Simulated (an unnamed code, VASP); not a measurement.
## SnO: VASP beside the unnamed code

Contents of POSCAR:

```
SnO
1.0
    3.6408845392      0.0000000000      0.0000000000
    0.0000000000      3.6408845392      0.0000000000
    0.0000000000      0.0000000000      4.9055625148
Sn O
2 2
Direct
    0.0000000000      0.5000000000      0.2441682863
    0.5000000000      0.0000000000      0.7558317137
    0.5000000000      0.5000000000      0.0000000000
    0.0000000000      0.0000000000      0.0000000000
```

File INCAR.step1:

```
PREC = Accurate
ENCUT = 520
ISMEAR = -1
SIGMA = 0.02
LREAL = False
LASPH = True
NELM = 150
MAGMOM = 0 0 0 0 0 0 0 0 0 0 0 0
LSORBIT = True
GGA_COMPAT = False
NBANDS = 54
GGA = PE
ALGO = Normal
EDIFF = 1E-4
LWAVE = True
LCHARG = False
```

Contents of INCAR.step2:

```
PREC = Accurate
ENCUT = 520
EDIFF = 1E-6
ISMEAR = -1
SIGMA = 0.02
LREAL = False
LASPH = True
NELM = 150
ALGO = Normal
ISIF = 2
LWAVE = False
LCHARG = False
MAGMOM = 0 0 0 0 0 0 0 0 0 0 0 0
LORBIT = 11
LSORBIT = True
GGA_COMPAT = False
LORBMOM = True
METAGGA = R2SCAN
LMIXTAU = True
NBANDS = 54
ISTART = 1
```

File KPOINTS:

```
regular mesh
0
Gamma
  6 6 6
```

Input for the unnamed code:

```yaml
crystal:
  lattice:
    - [3.6408845392, 0.0, 0.0]
    - [0.0, 3.6408845392, 0.0]
    - [0.0, 0.0, 4.9055625148]
  atoms:
    - { symbol: Sn, position: [0.0, 0.5, 0.2441682863] }
    - { symbol: Sn, position: [0.5, 0.0, 0.7558317137] }
    - { symbol: O, position: [0.5, 0.5, 0.0] }
    - { symbol: O, position: [0.0, 0.0, 0.0] }
kpoints:
  mp_grid: { grid: [6, 6, 6] }
  band_path:
    path:
      - [0.0, 0.0, 0.0]
      - [0.0, 0.5, 0.0]
      - [0.5, 0.5, 0.0]
      - [0.0, 0.0, 0.5]
      - [0.0, 0.5, 0.5]
      - [0.5, 0.5, 0.5]
    npoints: 1
hamiltonian:
  xc: r2scan
scf:
  occupations: { method: fermi_dirac, width: 0.02 }
  n_extra_bands: 10
magnetization:
  noncollinear: true
  spin_orbit: true
output:
  forces: true
  stress: true
  eigenvalues: true
```

Change from the starting cell: epitaxial_xy strain -4.0%.

Alike in both runs: task single point; functional r2SCAN; k mesh 6 × 6 × 6; occupations fermi-dirac, width 0.02 eV; non-collinear spin, spin-orbit coupling.

```csv
,VASP,unnamed code
version,VASP 6.6.1,unnamed code
potentials or method,"VASP PAW PBE potentials, release 64 (Sn_d, O)","plane waves, PAW"
plane-wave cutoff (eV),520,500
valence electrons in the cell,40,40
```

The unnamed code gave:

- pressure (GPa): 7.3
- traceless stress, the component that is largest in VASP (GPa): -6.07
- rms of the force components (eV/Å): 0.006

Problem. Estimate VASP's values.

Solution. Pressure (GPa): 8.0; traceless stress, the component that is largest in VASP (GPa): -6.07; rms of the force components (eV/Å): 0.060.

VASP's potentials were made for PBE, not for r2SCAN. Atom by atom the forces differ by 0.066 eV/Å (rms over components). With one functional, cell and mesh, what is left measures potentials, basis and numerics.

Cost of the runs:

- unnamed code: 22 s of wall time on 1 NVIDIA H100 GPU, with 2 threads of an AMD EPYC 7R13 (Zen 3).

Each run was timed once on a host shared with other jobs, which can slow it. A run may also have computed things that aren't shown. The unnamed code was a development build. These times show the scale of the cost.
